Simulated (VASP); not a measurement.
Input of a VASP 6.6.1 run:

The input INCAR:

```
PREC     = Accurate       # precision mode
ENCUT    = 600            # plane-wave cutoff, eV
EDIFF    = 1E-6           # SCF threshold, eV
ISMEAR   = 0              # smearing method
SIGMA    = 0.2            # smearing width, eV
LREAL    = F              # projectors in reciprocal space
LASPH    = T              # aspherical terms in the spheres
NELM     = 120            # most SCF steps
ALGO     = Normal         # electronic algorithm
ISIF     = 2              # what is computed and relaxed
LWAVE    = F              # write WAVECAR
LCHARG   = F              # write CHGCAR
GGA      = PE             # functional
NBANDS   = 30             # bands
GGA_COMPAT= F
```

The input KPOINTS:

```
regular mesh
0
Gamma
  4 4 4
```

Contents of POSCAR:

```
NbC7
1.0
    5.5658587897      0.0000000000      0.0000000000
   -2.7829293948      4.8201751058      0.0000000000
    0.0000000000      0.0000000000      3.9893776107
Nb C
1 7
Direct
    0.0000000000      0.0000000000      0.0000000000
    0.1658315902      0.8341684098      0.5000000000
    0.1658315902      0.3316631804      0.5000000000
    0.6683368196      0.8341684098      0.5000000000
    0.8341684098      0.1658315902      0.5000000000
    0.8341684098      0.6683368196      0.5000000000
    0.3316631804      0.1658315902      0.5000000000
    0.0000000000      0.0000000000      0.5000000000
```

Potentials or basis: VASP PAW PBE potentials, release 64 (Nb_sv, C).

Command:

```sh
$ cat potpaw_PBE.64/Nb_sv/POTCAR potpaw_PBE.64/C/POTCAR > POTCAR
$ mpirun -np 1 vasp_std > vasp.out
```

(1) Estimate the largest force.

(2) Estimate the band gap on the k mesh.

(3) Estimate the pressure.

Answers

(1) 0.063 eV/Å.

(2) zero (an odd number of electrons rules out a gap without spin polarisation).

(3) 0.2 GPa.

Caveat: the k points lie up to 0.39 Å⁻¹ apart, too coarse for converged energies and pressures of a metal; an odd number of electrons without spin polarisation forces a metal; a magnetic or distorted state may lie lower.

Time and hardware: the PBE single point behind this (8 atoms in its input) took 46 s (wall time) on one MPI rank of Intel Xeon 8481C. The host was shared with other jobs, which can slow a run.
